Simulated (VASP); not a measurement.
# Mg: relaxation of cell and atoms with PBE

The system is Mg.

```
Mg
1.0
     5.42428    0.00000    0.00000
    -2.71214    4.69757    0.00000
     0.00000    0.00000    4.72674
Mg
4
Direct
  0.64676 0.00000 0.00000
  0.35324 0.35324 0.00000
  0.00000 0.64676 0.00000
  0.00000 0.00000 0.50000
```

```json
{
 "Program": "VASP 6.6.1",
 "Task": "relaxation of cell and atoms",
 "Functional": "PBE",
 "Potentials or basis": "VASP PAW PBE potentials, release 64 (Mg)",
 "Cutoff": "600 eV",
 "k mesh": "6 × 6 × 8",
 "Occupations": "gaussian, width 0.1 eV",
 "Spin": "no spin polarisation",
 "Dipole correction": "no",
 "Further INCAR settings": "ALGO = Fast; EDIFF = 1e-07; IBRION = 2; EDIFFG = -0.025; NSW = 90; ISIF = 3"
}
```

The relaxed volume is 30.23 Å³/atom and the relaxed cell is a = 5.369 Å, b = 5.369 Å, c = 4.844 Å, α = 90.00°, β = 90.00°, γ = 120.00°. The space group after relaxing (to 0.05 Å) is P-62m (No. 189) and the energy gained by relaxing is 1.9 meV/atom. The ionic steps are 7. The pressure after relaxing is -0.1 GPa. The largest force after relaxing is 0.015 eV/Å and the band gap on the k mesh is zero (band 4 reaches 2.47 eV, above the bottom of band 5 at 0.54 eV).

Forces on the atoms (eV/Å):
```
Mg   0.015  0.000  0.000
Mg  -0.008 -0.013  0.000
Mg  -0.008  0.013  0.000
Mg   0.000  0.000  0.000
```

Step by step:
```csv
step,energy change (eV),largest force (eV/Å),pressure (GPa),volume (Å³)
1,0.0000,0.0141,-0.19,120.44
2,-0.0027,0.0062,-0.05,119.83
3,-0.0044,0.0362,0.18,118.88
4,-0.0055,0.0457,0.11,119.37
5,-0.0062,0.0604,0.00,120.22
6,-0.0071,0.0422,-0.05,120.51
7,-0.0077,0.0154,-0.10,120.94
```

Final structure:
```
Mg
1.0
     5.36902    0.00000    0.00000
    -2.68451    4.64971    0.00000
     0.00000    0.00000    4.84450
Mg
4
Direct
  0.65043 0.00000 0.00000
  0.34957 0.34957 0.00000
  0.00000 0.65043 0.00000
  0.00000 0.00000 0.50000
```

Levels at points of the mesh, in eV from the Fermi level:
```
           k point  band 2  band 3  band 4  band 5  band 6  band 7
(0.00, 0.00, 0.00)   -0.09    0.03    0.37    0.37    0.92    1.56
(0.50, 0.00, 0.00)   -3.89   -1.02   -0.62    1.08    2.26    2.45
(0.00, 0.00, 0.50)   -3.41    0.80    1.19    1.19    1.32    2.36
(0.50, 0.00, 0.50)   -3.17   -2.36   -0.98   -0.40    0.45    1.43
```

Wall time 2.8 min on 1 thread of Intel Xeon 6975P-C, with other jobs on the host, peak memory 0.31 GiB.
